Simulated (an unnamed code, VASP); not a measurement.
One calculation of CuO, two programs

```
CELL_PARAMETERS angstrom
2.01088 -2.17509 0.00000
2.01088 2.17509 0.00000
0.00000 0.00000 5.15593
ATOMIC_POSITIONS crystal
Cu 0.50000 0.00000 0.00000
Cu 0.00000 0.50000 0.50000
O 0.50000 0.50000 0.25000
O 0.50000 0.50000 0.75000
```

Alike in both runs: functional PBEsol; k mesh 8 × 8 × 5; occupations fermi-dirac, width 0.05 eV; no spin polarisation.

```csv
,VASP,unnamed code
version,VASP 6.6.1,unnamed code
potentials or method,"VASP PAW PBE potentials, release 64 (Cu_sv_GW, O_h)",unnamed-code PAW
plane-wave cutoff (eV),1340,420
valence electrons in the cell,50,50
task,single point,band structure
```

VASP gave:

- gap on the k mesh at the Fermi level (eV): none
- pressure (GPa): -8.8
- traceless stress, the component that is largest in VASP (GPa): 1.59

Problem. Estimate the unnamed code's values.

Solution. gap on the k mesh at the Fermi level (eV): none; pressure (GPa): -8.4; traceless stress, the component that is largest in VASP (GPa): 1.62.

VASP's potentials were made for PBE, not for PBEsol. A gap of «none» marks a metal or a gap that the smearing closes.

Cost of the runs:

- unnamed code: 24 s of wall time on 2 threads of an Intel Xeon at 2.5 GHz (Skylake/Cascade Lake), started by `dft run input.yaml --threads 2 --pin off --max-ram 5632MiB --backend cpu --events-out ev --progress --plain --runs-dir out`.

Each time is that of a single run on a shared host, so it is rough. A run may also have computed things that aren't shown. The unnamed code was a development build. These times show the scale of the cost.
